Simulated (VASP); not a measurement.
# PbO2 (Fm-3m) in VASP: notebook, part 2 of 2

VASP 6.6.1.

### 4 Vibrations by perturbation theory, PBEsol

This run uses another cell than the first one, of 13.15 Å³/atom, 1.136 times its volume.

Input file INCAR:

```
SYSTEM = PbO2
PREC = Accurate ; ENCUT = 520
EDIFF = 1E-8 ; ISMEAR = -1
SIGMA = 0.05 ; LREAL = .FALSE.
LASPH = .TRUE. ; NELM = 60
ALGO = Normal ; ISIF = 2
LWAVE = .FALSE. ; LCHARG = .TRUE.
GGA = PS ; NBANDS = 20
IBRION = 8 ; NSW = 1
```

Input file KPOINTS:

```
Automatic mesh
0
G
  9 9 9
  0 0 0
```

Input file POSCAR:

```
PbO2
1.0
    0.0000000000      2.7019920000      2.7019920000
    2.7019920000      0.0000000000      2.7019920000
    2.7019920000      2.7019920000      0.0000000000
Pb O
1 2
Direct
    0.0000000000      0.0000000000      0.0000000000
    0.7500000000      0.7500000000      0.7500000000
    0.2500000000      0.2500000000      0.2500000000
```

Potentials or basis: VASP PAW PBE potentials, release 64 (Pb_d, O).

Command:

```bash
> cat potpaw_PBE.64/Pb_d/POTCAR potpaw_PBE.64/O/POTCAR > POTCAR
> mpirun -np 1 vasp_std > vasp.out
```

OUTCAR:

```text
SYSTEM = PbO2
   PREC = Accurate
   ENCUT = 520
   EDIFF = 1E-8
   ISMEAR = -1
   LREAL = .FALSE.
   LASPH = .TRUE.
   NELM = 60
   ISIF = 2
   GGA = PS
   IBRION = 8
   NSW = 1

 ion  position               nearest neighbor table
   1  0.000  0.000  0.000-   2 2.34   2 2.34   2 2.34   3 2.34   3 2.34   3 2.34   3 2.34   2 2.34

   2  0.750  0.750  0.750-   1 2.34   1 2.34   1 2.34   1 2.34
   3  0.250  0.250  0.250-   1 2.34   1 2.34   1 2.34   1 2.34

  LATTYP: Found a face centered cubic cell.
 ALAT       =     5.4039840000

  Lattice vectors:

 A1 = (   0.0000000000,   2.7019920000,   2.7019920000)
 A2 = (   2.7019920000,   0.0000000000,   2.7019920000)
 A3 = (   2.7019920000,   2.7019920000,   0.0000000000)

Analysis of symmetry for initial positions (statically):
=====================================================================
 Subroutine PRICEL returns:
 Original cell was already a primitive cell.

 Routine SETGRP: Setting up the symmetry group for a
 face centered cubic supercell.

 Subroutine GETGRP returns: Found 48 space group operations
 (whereof 48 operations were pure point group operations)
 out of a pool of 48 trial point group operations.

The static configuration has the point symmetry O_h .

Analysis of symmetry for dynamics (positions and initial velocities):
=====================================================================
 Subroutine PRICEL returns:
[... 753 lines left out ...]

[... ionic steps 2 to 3 ...]

--------------------------------------- Ionic step        4  -------------------------------------------

------------------------ aborting loop because EDIFF is reached ----------------------------------------

[... ionic steps 5 to 6 ...]

--------------------------------------- Ionic step        7  -------------------------------------------

 Free energy of the ion-electron system (eV)
  ---------------------------------------------------
  ---------------------------------------------------
  free energy    TOTEN  =        -0.36441286 eV

  energy without entropy =       -0.36441286

------------------------ aborting loop because EDIFF is reached ----------------------------------------

 INTERNAL STRAIN TENSOR  FOR ION    2  DIRECTION 1   (eV/Angst):
 -----------------------------------------------------------------------------
     0.00883  0.00000  0.00000
     0.00000 -0.00649  1.15146
     0.00000  1.15146 -0.00649

 INTERNAL STRAIN TENSOR FOR ION    3 for displacements in x,y,z  (eV/Angst):
          X           Y           Z          XY          YZ          ZX
  --------------------------------------------------------------------------------
  x    -0.00000     0.00000     0.00000     0.00000    -1.15146     0.00000
  y     0.00000    -0.00000     0.00000     0.00000     0.00000    -1.15146
  z     0.00000     0.00000    -0.00000    -1.15146     0.00000     0.00000

 SECOND DERIVATIVES (NOT SYMMETRIZED)
 ------------------------------------
               1X          1Y          1Z          2X          2Y          2Z          3X          3Y          3Z
  1X    -5.817302    0.000000    0.000000    2.908651    0.000000    0.000000    2.908651    0.000000    0.000000
  1Y     0.000000   -5.817302    0.000000    0.000000    2.908651    0.000000    0.000000    2.908651    0.000000
  1Z     0.000000    0.000000   -5.817302    0.000000    0.000000    2.908651    0.000000    0.000000    2.908651
  2X     2.918051    0.000000    0.000000   -6.249348    0.000000    0.000000    3.331297    0.000000    0.000000
  2Y     0.000000    2.918051    0.000000    0.000000   -6.249348    0.000000    0.000000    3.331297    0.000000
  2Z     0.000000    0.000000    2.918051    0.000000    0.000000   -6.249348    0.000000    0.000000    3.331297
  3X     2.918051    0.000000    0.000000    3.331297    0.000000    0.000000   -6.249348    0.000000    0.000000
  3Y     0.000000    2.918051    0.000000    0.000000    3.331297    0.000000    0.000000   -6.249348    0.000000
  3Z     0.000000    0.000000    2.918051    0.000000    0.000000    3.331297    0.000000    0.000000   -6.249348

 Eigenvectors and eigenvalues of the dynamical matrix
 ----------------------------------------------------

   1 f  =   12.097291 THz    76.009521 2PiTHz  403.522193 cm-1    50.030353 meV
             X         Y         Z           dx          dy          dz
      0.000000  0.000000  0.000000     0.000000    0.000000   -0.000000
      4.052988  4.052988  4.052988     0.089691    0.701395   -0.000000
      1.350996  1.350996  1.350996    -0.089691   -0.701395    0.000000
[... 43 lines left out ...]
   9 f/i=    0.003934 THz     0.024717 2PiTHz    0.131220 cm-1     0.016269 meV
             X         Y         Z           dx          dy          dz
      0.000000  0.000000  0.000000    -0.369147    0.850277    0.085752
      4.052988  4.052988  4.052988    -0.102415    0.235899    0.023791
      1.350996  1.350996  1.350996    -0.102415    0.235899    0.023791

--------------------------------------------------------------------------------------------------------

 ELASTIC MODULI CONTR FROM IONIC RELAXATION (kBar)
 Direction    XX          YY          ZZ          XY          YZ          ZX
 --------------------------------------------------------------------------------
 XX          -0.0000     -0.0000      0.0000      0.0000     -0.0000     -0.0000
 YY          -0.0000     -0.0000     -0.0000     -0.0000     -0.0000     -0.0000
 ZZ           0.0000     -0.0000     -0.0000     -0.0000      0.0000     -0.0000
 XY           0.0000     -0.0000     -0.0000    -11.2398      0.0000     -0.0000
 YZ          -0.0000     -0.0000      0.0000      0.0000    -11.2398     -0.0000
 ZX          -0.0000     -0.0000     -0.0000     -0.0000     -0.0000    -11.2398
 --------------------------------------------------------------------------------
```

OSZICAR:

```text
N       E                     dE             d eps       ncg     rms          rms(c)
DAV:   1     0.257373025188E+03    0.25737E+03   -0.13603E+04  1432   0.156E+03
DAV:   2     0.419432983480E+01   -0.25318E+03   -0.24061E+03  1492   0.419E+02
[... 48 lines left out ...]
RMM:   8    -0.364413129142E+00   -0.17215E-05   -0.45512E-07  8929   0.405E-03    0.216E-04
RMM:   9    -0.364413066323E+00    0.62818E-07   -0.56493E-08  9412   0.141E-03    0.691E-05
RMM:  10    -0.364412970132E+00    0.96192E-07   -0.11678E-08  9365   0.621E-04    0.209E-05
RMM:  11    -0.364412820778E+00    0.14935E-06   -0.17746E-09  9683   0.306E-04    0.959E-06
RMM:  12    -0.364412860215E+00   -0.39438E-07   -0.28932E-09  9623   0.178E-04    0.230E-06
RMM:  13    -0.364412859832E+00    0.38311E-09   -0.15507E-08 10048   0.118E-04    0.101E-06
 Linear response finished
```

stdout:

```text
POSCAR found type information on POSCAR PbO
 POSCAR found :  2 types and       3 ions
 scaLAPACK will be used
 -----------------------------------------------------------------------------
|                                                                             |
|                                                                             |
|     You enforced a specific xc type in the INCAR file but a different       |
|     I HOPE YOU KNOW WHAT YOU ARE DOING!                                     |
|                                                                             |
 -----------------------------------------------------------------------------

 LDA part: xc-table for (Slater+PW92), standard interpolation
 POSCAR, INCAR and KPOINTS ok, starting setup
 FFT: planning ... GRIDC
 FFT: planning ... GRID_SOFT
 FFT: planning ... GRID
 WAVECAR not read
 entering main loop
 Linear response reoptimize wavefunctions to high precision
 Linear response DOF=           2
 Linear response progress:
 first order change of Fermi-energy   0.36424E-04
 force on displaced ion       1 direction 1 :  -5.817   0.000   0.000
 Linear response progress:
 first order change of Fermi-energy   0.37004E-04
 force on displaced ion       2 direction 1 :  -6.249  -0.000  -0.000
 Linear response finished
```

Run time: 1.9 min. Hardware: 1 thread of Intel Xeon 6975P-C (Granite Rapids), shared host; peak memory 0.32 GiB.

Results:

```
Highest phonon frequency at Γ, LO-TO splitting left out : 404 cm⁻¹
```

Phonon frequencies in cm⁻¹ (negative: imaginary):
```
              q point                    frequencies
(0.000, 0.000, 0.000)  0 0 0 239 239 239 404 404 404
```

Caveat: the cell wasn't relaxed at this level first, which shifts response properties; the PAW data sets were made with another functional, which shifts forces and pressure a little; spin-orbit coupling is left out, which moves the levels of the heavy elements.

### 5 Elastic constants, PBEsol

This run uses another cell than the first one, of 13.15 Å³/atom, 1.136 times its volume.

Input file INCAR:

```
SYSTEM = PbO2
ALGO = Normal
EDIFF = 1E-8
ENCUT = 600
GGA = PS
IBRION = 6
ISIF = 3
ISMEAR = -1
LASPH = .True.
LCHARG = .False.
LREAL = .False.
LWAVE = .False.
NELM = 60
NFREE = 2
NSW = 1
POTIM = 0.015
PREC = Accurate
SIGMA = 0.05
```

Input file KPOINTS:

```
k-points
0
Gamma
  7 7 7
  0 0 0
```

POSCAR is that of step 4.

Potentials or basis: VASP PAW PBE potentials, release 64 (Pb_d, O).

Command:

```bash
> cat potpaw_PBE.64/Pb_d/POTCAR potpaw_PBE.64/O/POTCAR > POTCAR
> mpirun -np 1 vasp_std > vasp.out
```

OUTCAR:

```text
SYSTEM = PbO2
   EDIFF = 1E-8
   ENCUT = 600
   GGA = PS
   IBRION = 6
   ISIF = 3
   ISMEAR = -1
   LASPH = .True.
   LREAL = .False.
   NELM = 60
   NFREE = 2
   NSW = 1
   POTIM = 0.015
   PREC = Accurate

 ion  position               nearest neighbor table
   1  0.000  0.000  0.000-   2 2.34   2 2.34   2 2.34   3 2.34   3 2.34   3 2.34   3 2.34   2 2.34

   2  0.750  0.750  0.750-   1 2.34   1 2.34   1 2.34   1 2.34
   3  0.250  0.250  0.250-   1 2.34   1 2.34   1 2.34   1 2.34

  LATTYP: Found a face centered cubic cell.
 ALAT       =     5.4039840000

  Lattice vectors:

 A1 = (   0.0000000000,   2.7019920000,   2.7019920000)
 A2 = (   2.7019920000,   0.0000000000,   2.7019920000)
 A3 = (   2.7019920000,   2.7019920000,   0.0000000000)

Analysis of symmetry for initial positions (statically):
=====================================================================
 Subroutine PRICEL returns:
 Original cell was already a primitive cell.

 Routine SETGRP: Setting up the symmetry group for a
 face centered cubic supercell.

 Subroutine GETGRP returns: Found 48 space group operations
 (whereof 48 operations were pure point group operations)
 out of a pool of 48 trial point group operations.

The static configuration has the point symmetry O_h .

Analysis of symmetry for dynamics (positions and initial velocities):
=====================================================================
 Subroutine PRICEL returns:
 Original cell was already a primitive cell.

 Routine SETGRP: Setting up the symmetry group for a
 face centered cubic supercell.

 Subroutine GETGRP returns: Found 48 space group operations
 (whereof 48 operations were pure point group operations)
 out of a pool of 48 trial point group operations.

The dynamic configuration has the point symmetry O_h .

 Subroutine INISYM returns: Found 48 space group operations
 (whereof 48 operations are pure point group operations),
 and found     1 'primitive' translations

----------------------------------------------------------------------------------------

                                     Primitive cell

  volume of cell :      39.4532

  direct lattice vectors                    reciprocal lattice vectors
     0.000000000  2.701992000  2.701992000    -0.185048660  0.185048660  0.185048660
     2.701992000  0.000000000  2.701992000     0.185048660 -0.185048660  0.185048660
     2.701992000  2.701992000  0.000000000     0.185048660  0.185048660 -0.185048660

  length of vectors
     3.821193732  3.821193732  3.821193732     0.320513682  0.320513682  0.320513682

  position of ions in fractional coordinates (direct lattice)
     0.000000000  0.000000000  0.000000000
[... 230 lines left out ...]
  energy  without entropy=      -16.7763152890  energy(sigma->0) =      -16.77898278

[... ionic steps 4 to 14 ...]

--------------------------------------- Ionic step       15  -------------------------------------------

 number of electron      25.9999997 magnetization

------------------------ aborting loop because EDIFF is reached ----------------------------------------
[... 69 lines left out ...]
--------------------------------------- Ionic step       17  -------------------------------------------

 number of electron      25.9999997 magnetization

 Free energy of the ion-electron system (eV)
  ---------------------------------------------------
  ext. energy  EPLUGINS =         0.00000000
  ---------------------------------------------------
  free energy    TOTEN  =       -16.76789260 eV

  energy without entropy =      -16.76159127  energy(sigma->0) =      -16.76474194

 E-fermi :   5.5071     XC(G=0): -11.4194

 val. band max:        5.3903476041   @ k =  -0.7143  -0.2857  -0.4286
 cond. band min:       5.5212224189   @ k =   0.1429   0.1429   0.0000
 fundamental gap:      0.1308748148
 Fermi energy:         5.5070960051

 k-point     1 :       0.0000    0.0000    0.0000
  band No.  band energies     occupation
      1     -12.9820      2.00000
      2     -10.1540      2.00000
      3     -10.1401      2.00000
      4     -10.1358      2.00000
      5     -10.0816      2.00000
      6      -9.8931      2.00000
[... 457 lines left out ...]
      4     -10.0902      2.00000
      5      -9.9128      2.00000
      6      -9.8806      2.00000
[... 9 lines left out ...]
     16      13.0844      0.00000
     17      13.1431      0.00000

 [... further k-points ...]
[... 5 lines left out ...]
  --------------------------------------------------------------------------------------
  -------------------------------------------------------------------------------------
  Total       -1.3941393     -1.3979654     -1.3979654      0.0000000     -0.0161348      0.0000000
  in kB      -56.6153999    -56.7707745    -56.7707745      0.0000000     -0.6552281      0.0000000
  external PRESSURE =     -56.7189829 kB  Pullay stress =       0.0000000 kB
[... 18 lines left out ...]
  FREE ENERGIE OF THE ION-ELECTRON SYSTEM (eV)
  ---------------------------------------------------
  free  energy   TOTEN  =       -16.7678925992 eV

  energy  without entropy=      -16.7615912716  energy(sigma->0) =      -16.76474194

 INTERNAL STRAIN TENSORS FROM STRAINED CELLS
 ============================================

 INTERNAL STRAIN TENSOR FOR ION    1 for displacements in x,y,z  (eV/Angst):
          X           Y           Z          XY          YZ          ZX
  --------------------------------------------------------------------------------
  x     0.00000    -0.00000    -0.00000     0.00000    -0.00000    -0.00000
  y     0.00000     0.00000     0.00000     0.00000    -0.00000    -0.00000
  z    -0.00000     0.00000    -0.00000    -0.00000     0.00000     0.00000

 INTERNAL STRAIN TENSORS FROM DISPLACED ATOMS
 ============================================

 INTERNAL STRAIN TENSOR FOR ION    1 for displacements in x,y,z  (eV/Angst):
          X           Y           Z          XY          YZ          ZX
  --------------------------------------------------------------------------------
  x     0.00000     0.00000     0.00000     0.00000     0.00000     0.00000
  y     0.00000     0.00000     0.00000     0.00000     0.00000     0.00000
  z     0.00000     0.00000     0.00000     0.00000     0.00000     0.00000

 INTERNAL STRAIN TENSOR FOR ION    3 for displacements in x,y,z  (eV/Angst):
          X           Y           Z          XY          YZ          ZX
  --------------------------------------------------------------------------------
  x     0.00000     0.00000     0.00000     0.00000    -1.07522     0.00000
  y     0.00000     0.00000     0.00000     0.00000     0.00000    -1.07522
  z     0.00000     0.00000     0.00000    -1.07522     0.00000     0.00000

 Eigenvectors and eigenvalues of the dynamical matrix
 ----------------------------------------------------

   1 f  =   12.112191 THz    76.103141 2PiTHz  404.019203 cm-1    50.091974 meV
             X         Y         Z           dx          dy          dz
      0.000000  0.000000  0.000000    -0.000000    0.000000   -0.000000
      4.052988  4.052988  4.052988     0.079520   -0.702621   -0.000000
      1.350996  1.350996  1.350996    -0.079520    0.702621    0.000000
[... 43 lines left out ...]
   9 f/i=    0.002466 THz     0.015496 2PiTHz    0.082267 cm-1     0.010200 meV
             X         Y         Z           dx          dy          dz
      0.000000  0.000000  0.000000     0.182401    0.125437   -0.903870
      4.052988  4.052988  4.052988     0.050738    0.034892   -0.251426
      1.350996  1.350996  1.350996     0.050738    0.034892   -0.251426

--------------------------------------------------------------------------------------------------------

 ELASTIC MODULI CONTR FROM IONIC RELAXATION (kBar)
 Direction    XX          YY          ZZ          XY          YZ          ZX
 --------------------------------------------------------------------------------
 XX          -0.0000     -0.0000     -0.0000      0.0000      0.0000      0.0000
 YY          -0.0000     -0.0000     -0.0000      0.0000      0.0000      0.0000
 ZZ          -0.0000     -0.0000     -0.0000      0.0000      0.0000      0.0000
 XY           0.0000      0.0000      0.0000     -9.7766     -0.0000     -0.0000
 YZ           0.0000      0.0000      0.0000     -0.0000     -9.7766     -0.0000
 ZX           0.0000      0.0000      0.0000     -0.0000     -0.0000     -9.7766
 --------------------------------------------------------------------------------

 TOTAL ELASTIC MODULI (kBar)
 Direction    XX          YY          ZZ          XY          YZ          ZX
 --------------------------------------------------------------------------------
 XX        2823.7799    465.5742    465.5742     -0.0000     -0.0000      0.0000
 YY         465.5742   2823.7799    465.5742     -0.0000      0.0000      0.0000
 ZZ         465.5742    465.5742   2823.7799     -0.0000     -0.0000     -0.0000
 XY          -0.0000     -0.0000     -0.0000     -2.8498     -0.0000     -0.0000
 YZ          -0.0000      0.0000     -0.0000     -0.0000     -2.8498     -0.0000
 ZX           0.0000      0.0000     -0.0000     -0.0000     -0.0000     -2.8498
 --------------------------------------------------------------------------------
```

Run time: 3.7 min. Hardware: 1 thread of Intel Xeon 6975P-C (Granite Rapids), shared host; peak memory 0.28 GiB.

What came out:

```yaml
Elastic_constants_C11_C12_C44: 277, 41, 0 GPa
Voigt_bulk_modulus: 119 GPa
Highest_phonon_frequency_at_Γ_LO-TO_splitting_left_out: 404 cm⁻¹
```

Phonon frequencies in cm⁻¹ (negative: imaginary):
| q point | frequencies |
| --- | --- |
| (0.000, 0.000, 0.000) | 0 0 0 239 239 239 404 404 404 |

Elastic tensor in Voigt notation (GPa, in the Cartesian axes of the cell as first typed):
```
277  41  41   0   0   0
 41 277  41   0   0   0
 41  41 277   0   0   0
  0   0   0   0   0   0
  0   0   0   0   0   0
  0   0   0   0   0   0
```

Clamped-ion elastic tensor (GPa):
```
277  41  41   0   0   0
 41 277  41   0   0   0
 41  41 277   0   0   0
  0   0   0   1   0   0
  0   0   0   0   1   0
  0   0   0   0   0   1
```

On the elastic constants: the cell is under a tension of 5.7 GPa (a pressure of −5.7 GPa), the mean of the first three numbers on the first "in kB" line of OUTCAR. That line isn't among those quoted here. By the convention of its IBRION = 6 tables, VASP leaves the pressure out of the nine constants of the upper-left block (C11, C12, …, C33). The slopes of stress against strain, which give the moduli and decide stability, include it. So 5.7 GPa was taken from those nine, and the others, such as C44, are unchanged. That makes C11 277 GPa in place of 282, and the Voigt bulk modulus 119 GPa in place of 125. The table in the OUTCAR excerpt is as VASP printed it.

Caveat: the cell is under stress, which shifts elastic constants; the elastic tensor has a negative eigenvalue, so either the cell is unstable as it stands or the mesh is too thin; the PAW data sets were made with another functional, which shifts forces and pressure a little; spin-orbit coupling is left out, which moves the levels of the heavy elements.
